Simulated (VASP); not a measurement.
A run of VASP 6.6.1 is set up as follows.

Contents of INCAR:

```
  PREC = Accurate
  ENCUT = 600
  EDIFF = 1E-8
  ISMEAR = -1
  SIGMA = 0.05
  LREAL = F
  LASPH = T
  NELM = 100
  ALGO = Normal
  ISIF = 3
  LWAVE = F
  LCHARG = F
  GGA = PS
  NBANDS = 18
  IBRION = 6
  NFREE = 2
  POTIM = 0.015
  NSW = 1
```

File KPOINTS:

```
regular mesh
0
Gamma
  5 5 5
```

Contents of POSCAR:

```
BiTe
1.0
    2.4227077728      1.3987509848      3.3172919545
   -2.4227077728      1.3987509848      3.3172919545
    0.0000000000     -2.7975019696      3.3172919545
Bi Te
1 1
Direct
    0.5000000000      0.5000000000      0.5000000000
    0.0000000000      0.0000000000      0.0000000000
```

Potentials or basis: VASP PAW PBE potentials, release 64 (Bi_d, Te).

Launch:

```console
$ cat potpaw_PBE.64/Bi_d/POTCAR potpaw_PBE.64/Te/POTCAR > POTCAR
$ mpirun -np 1 vasp_std > vasp.out
```

Task: Estimate the Voigt bulk modulus.

Result: 43 GPa.

Task: What does it give for the highest phonon frequency at Γ, LO-TO splitting left out?

Result: 87 cm⁻¹.

Elastic tensor in Voigt notation (GPa, in the Cartesian axes of the cell as first typed):
```
 80  33  33 -24   0   0
 33  80  33  24   0   0
 33  33  32   0   0   0
-24  24   0  38   0   0
  0   0   0   0  38 -24
  0   0   0   0 -24  23
```

Pressure term: the cell is under a tension of 2.5 GPa (a pressure of −2.5 GPa), the mean of the first three numbers on the first "in kB" line of OUTCAR. With IBRION = 6, VASP's tables follow a convention in which the nine constants of the upper-left block (C11, C12, …, C33) lack the cell's pressure, while stability, moduli and sound speeds follow from the slopes of stress against strain, which include it. So 2.5 GPa was taken from those nine, and the others, such as C44, are unchanged. That makes C11 80 GPa in place of 82, and the Voigt bulk modulus 43 GPa in place of 46.

Caveat: the cell is under stress, which shifts elastic constants; the PAW data sets were made with another functional, which shifts forces and pressure a little.

Timing: the PBEsol elastic-constant run behind this (2 atoms in its input) needed 8.8 min of wall time on one MPI rank of Intel Xeon Platinum 8488C (Sapphire Rapids). The host was shared with other jobs, which can slow a run.
